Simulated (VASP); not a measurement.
Wanted: the native input for a VASP 6.6.1 run.

* Task: single point
* Functional: PBE
* Potentials or basis: VASP PAW PBE potentials, release 64 (Ge_d, Ga_d)
* Cutoff: 500 eV
* k mesh: 8 × 8 × 8
* Occupations: fermi-dirac, width 0.02 eV
* Spin: no spin polarisation
* Dipole correction: no
* Further INCAR settings: ALGO = Normal; EDIFF = 1e-06; NBANDS = 36

The structure of GaGe3 lies in POSCAR:

```
GaGe3
1.0
    4.2352462168      0.0000000000      0.0000000000
    0.0000000000      4.2352462168      0.0000000000
    0.0000000000      0.0000000000      4.2352462168
Ge Ga
3 1
Direct
    0.5000000000      0.5000000000      0.0000000000
    0.5000000000      0.0000000000      0.5000000000
    0.0000000000      0.5000000000      0.5000000000
    0.0000000000      0.0000000000      0.0000000000
```

These files were run (other wordings do the same):

INCAR

```
SYSTEM = GaGe3
  PREC = Accurate
  ENCUT = 500
  EDIFF = 1E-6
  ISMEAR = -1
  SIGMA = 0.02
  LREAL = .False.
  LASPH = .True.
  NELM = 120
  ALGO = Normal
  ISIF = 2
  LWAVE = .False.
  LCHARG = .False.
  GGA = PE
  NBANDS = 36
  GGA_COMPAT = .False.
```

KPOINTS

```
regular mesh
0
Gamma
  8 8 8
  0 0 0
```

Potentials or basis: VASP PAW PBE potentials, release 64 (Ge_d, Ga_d).

Command:

```sh
$ cat potpaw_PBE.64/Ge_d/POTCAR potpaw_PBE.64/Ga_d/POTCAR > POTCAR
$ mpirun -np 1 vasp_std > vasp.out
```

Results of the run:

```
Pressure               : 1.2 GPa
Band gap on the k mesh : zero (an odd number of electrons rules out a gap without spin polarisation)
```

Caveat: an odd number of electrons without spin polarisation forces a metal; a magnetic or distorted state may lie lower.

It used 49 s of CPU time on 1 thread of Intel Xeon 8481C, with other jobs on the host.
